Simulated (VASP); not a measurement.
A run of VASP 6.6.1 is set up as follows.

File INCAR:

```
SYSTEM = Ga
PREC = Accurate ; ENCUT = 400
EDIFF = 1E-6 ; ISMEAR = 0
SIGMA = 0.01 ; LREAL = .FALSE.
LASPH = .TRUE. ; NELM = 200
ALGO = Normal ; ISIF = 2
LWAVE = .FALSE. ; LCHARG = .FALSE.
ISPIN = 2 ; MAGMOM = 1
LORBIT = 11 ; GGA = PE
NBANDS = 16 ; GGA_COMPAT = .FALSE.
NELMDL = -8
```

The input KPOINTS:

```
Automatic mesh
0
G
  1 1 1
  0 0 0
```

The input POSCAR:

```
Ga
1.0
   12.0000000000      0.0000000000      0.0000000000
    0.0000000000     12.6000000000      0.0000000000
    0.0000000000      0.0000000000     13.2000000000
Ga
1
Direct
    0.5000000000      0.5000000000      0.5000000000
```

Potentials or basis: VASP PAW PBE potentials, release 64 (Ga_d).

Run with:

```bash
$ cat potpaw_PBE.64/Ga_d/POTCAR > POTCAR
$ mpirun -np 1 vasp_gam > vasp.out
```

Problem. Estimate the site moments.

Solution. Ga +0.27 μB.

Problem. Predict the gap between the frontier levels.

Solution. 0.26 eV.

Timing: the PBE single point behind this took 5.8 min (wall time) on one MPI rank of Intel Xeon (Emerald Rapids). The host was shared with other jobs, which can slow a run.
